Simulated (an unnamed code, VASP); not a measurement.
# HfSeS: VASP beside the unnamed code

```xyz
3
Lattice="3.7020 0.0000 0.0000 -1.8510 3.2061 0.0000 0.0000 0.0000 17.9725" Properties=species:S:1:pos:R:3 pbc="T T T"
Hf    0.0000    0.0000    8.8843
Se    0.0000    2.1374   10.4725
S     1.8510    1.0687    7.5000
```

Alike in both runs: task single point; functional PBEsol; k mesh 8 × 8 × 1; occupations gaussian, width 0.05 eV; no spin polarisation.

|  | VASP | unnamed code |
| --- | --- | --- |
| version | VASP 6.6.1 | unnamed code |
| potentials or method | VASP PAW PBE potentials, release 64 (Hf_pv, Se, S), cutoff 400 eV | all-electron LAPW, scalar-relativistic |

```csv
,VASP,unnamed code,unnamed code less VASP
gap on the k mesh at the Fermi level (eV),0.84,0.83,-0.013
least direct gap on the mesh (eV),1.60,1.59,-0.013
rms of the force components (eV/Å),0.104,0.098,-0.0064
```

VASP's potentials were made for PBE, not for PBEsol. Atom by atom the forces differ by 0.021 eV/Å (rms over components). The unnamed code ran all-electron here, and VASP with PAW potentials.

Neither program's run includes spin-orbit coupling.

Time and hardware:

|  | VASP | unnamed code |
| --- | --- | --- |
| wall time | not given | 88 s |
| run on | 1 core | 4 threads |
| processor | Intel Xeon 6975P-C (Granite Rapids) | Intel Xeon at 2.7 GHz |
| launch command | `mpirun -np 1 vasp_std > vasp.out` | `dft run input.yaml --threads 4 --pin off --max-ram 10240MiB --backend cpu --events-out ev --progress --plain --runs-dir out` |

Each run was timed once on a shared host, so it is rough. A time includes anything else that the run computed. The unnamed code was a development build. These times show the scale of the cost.
